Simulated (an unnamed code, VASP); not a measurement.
One calculation of AlInGaBAs4, two programs

```xyz
16
Lattice="-5.5292 5.5334 -0.0042 -5.5314 -0.0059 5.5643 0.0485 5.5787 5.6075" Properties=species:S:1:pos:R:3 pbc="T T T"
B    -5.4943    8.3024    2.8238
B    -2.7507    5.5596    2.8336
Al   -2.7274    8.3386    5.5853
Al   -2.7772    0.0008    2.8124
Ga   -8.2522    8.3283    5.5787
Ga   -5.5078    5.5480    5.5707
As   -9.6219    6.9780    7.2183
As   -6.9095    4.1569    7.1600
As   -6.7745    7.0506    4.0630
As   -9.7231    9.5119    9.5715
As   -3.9520    4.3364    4.1078
As   -7.1267    6.7906    9.6418
As   -6.9783    9.7286    6.9998
As   -4.0474    6.8772    6.9246
In  -11.0151    5.5388    5.5454
In   -5.5158    2.7440    2.8222
```

Alike in both runs: functional PBEsol; k mesh 3 × 3 × 3; occupations gaussian, width 0.1 eV; no spin polarisation.

The unnamed code relaxed the structure, and its values are those at the end. VASP's run is a single point on that final structure, the one shown.

```csv
,VASP,unnamed code
version,VASP 6.6.1,unnamed code
potentials or method,"VASP PAW PBE potentials, release 64 (B, Al, Ga_d, As, In_d)","scalar-relativistic, plane waves, PAW"
plane-wave cutoff (eV),520,420
valence electrons in the cell,104,184
```

```csv
,VASP,unnamed code,unnamed code less VASP
gap on the k mesh at the Fermi level (eV),0.09,0.09,0.000
least direct gap on the mesh (eV),0.09,0.09,0.000
pressure (GPa),0.2,0.0,-0.23
rms of the force components (eV/Å),0.020,0.018,-0.0016
```

VASP's potentials were made for PBE, not for PBEsol. With one functional, cell and mesh, what is left measures potentials, basis and numerics. VASP's potentials hold 104 valence electrons a cell and the unnamed code's 184, so a difference there can come from the potentials and not from the codes.

Time and hardware:

|  | unnamed code | VASP |
| --- | --- | --- |
| wall time | 38 s | not given |
| run on | 4 threads | 1 core |
| processor | Intel Xeon 6975P-C (Granite Rapids) | AMD EPYC 7R13 (Zen 3) |
| launch command | `dft run input.yaml --threads 4 --pin off --max-ram 9216MiB --backend cpu --events-out ev --progress --plain --runs-dir out` | `mpirun -np 1 vasp_std > vasp.out` |

Each time is that of a single run on a host shared with other jobs, which can slow it. The unnamed code's time covers its whole relaxation, of 4 steps. The unnamed code was a development build. These times show the scale of the cost.
